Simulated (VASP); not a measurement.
Runs of VASP 6.6.1 on Ag. The structure is that of space group P6_3/mmc (No. 194), or close to it. The cells are those of the table. This isn't the form of Ag at room conditions, which is fcc.

```csv
cell,gap on the mesh (eV),pressure (GPa)
"a = 2.638, b = 2.638, c = 5.066 Å, angles 90.0, 90.0, 120.0°, 2 atoms",none,(b)
"a = 2.638, b = 2.638, c = 4.503 Å, angles 90.0, 90.0, 120.0°, 2 atoms",none,43.7
"a = 2.752, b = 2.752, c = 4.503 Å, angles 90.0, 90.0, 120.0°, 2 atoms",none,19.9
"a = 2.752, b = 2.752, c = 4.315 Å, angles 90.0, 90.0, 120.0°, 2 atoms",none,30.8
"a = 2.638, b = 2.638, c = 4.315 Å, angles 90.0, 90.0, 120.0°, 2 atoms",none,(a)
"a = 2.638, b = 2.638, c = 4.691 Å, angles 90.0, 90.0, 120.0°, 2 atoms",none,32.6
"a = 2.638, b = 2.638, c = 4.878 Å, angles 90.0, 90.0, 120.0°, 2 atoms",none,24.6
```

Alike in all rows: task single point; level PBEsol; potentials or basis VASP PAW PBE potentials, release 64 (Ag); no spin polarisation; k mesh 24 × 24 × 14; cutoff (eV) 520; smearing gaussian 0.15 eV.

Problem. Estimate the missing entries.

Solution. (a) 58.7; (b) 18.7.

Caveats: the PAW data sets were made with another functional, which shifts forces and pressure a little; the cell stands under pressure (at least some runs); the stress differs along the axes, from -2 to 29 GPa (at least some runs); the stress differs along the axes, from 36 to 48 GPa (at least some runs); the stress differs along the axes, from 27 to 38 GPa (at least some runs); the stress differs along the axes, from 19 to 39 GPa (at least some runs); the stress differs along the axes, from 7 to 33 GPa (at least some runs).

A k mesh can miss the band edges, and the runs leave out spin-orbit coupling on Ag.

A gap of «none» marks levels without a gap at the run's occupations.

Run times: 7 timed runs behind this (PBEsol single point; inputs of 2 atoms) took 2.8 to 3.9 min of wall time each (median 3.2 min), on one MPI rank of Intel Xeon Platinum 8259CL (Skylake/Cascade Lake). Launch command: `mpirun -np 1 vasp_std > vasp.out`. The hosts were shared with other jobs.
